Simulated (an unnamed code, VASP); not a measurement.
**ZnS: VASP beside the unnamed code**

```
CELL_PARAMETERS angstrom
3.99368 0.00000 0.00000
-1.99684 3.45863 0.00000
0.00000 0.00000 12.30174
ATOMIC_POSITIONS crystal
Zn 0.00000 0.00000 0.00005
Zn 0.00000 0.00000 0.50005
Zn 0.33333 0.66667 0.25002
Zn 0.66667 0.33333 0.75002
S 0.00000 0.00000 0.18729
S 0.00000 0.00000 0.68729
S 0.33333 0.66667 0.43764
S 0.66667 0.33333 0.93764
```

Alike in both runs: task single point; functional PBE; k mesh 9 × 9 × 4; occupations gaussian, width 0.05 eV; no spin polarisation.

```csv
,VASP,unnamed code
version,VASP 6.6.1,unnamed code
potentials or method,"VASP PAW PBE potentials, release 64 (Zn, S)","scalar-relativistic, plane waves, PAW"
plane-wave cutoff (eV),520,520
valence electrons in the cell,72,72
```

The unnamed code gave:

```
gap on the k mesh at the Fermi level (eV)                     : 1.77
least direct gap on the mesh (eV)                             : 1.77
pressure (GPa)                                                : -2.8
traceless stress, the component that is largest in VASP (GPa) : 4.63
rms of the force components (eV/Å)                            : 0.187
```

Problem. What did VASP give for the same quantities?

Solution. gap on the k mesh at the Fermi level (eV): 1.77; least direct gap on the mesh (eV): 1.77; pressure (GPa): -2.7; traceless stress, the component that is largest in VASP (GPa): 4.66; rms of the force components (eV/Å): 0.190.

Atom by atom the forces differ by 0.003 eV/Å (rms over components).

Time and hardware:

- unnamed code: 14 s of wall time on 2 threads of an Arm Neoverse V2, started by `dft run input.yaml --threads 2 --pin off --max-ram 4096MiB --backend cpu --events-out ev --progress --plain --runs-dir out`.

Each time is that of a single run on a shared host, so it is rough. A time includes anything else that the run computed. The unnamed code was a development build. These times show the scale of the cost.
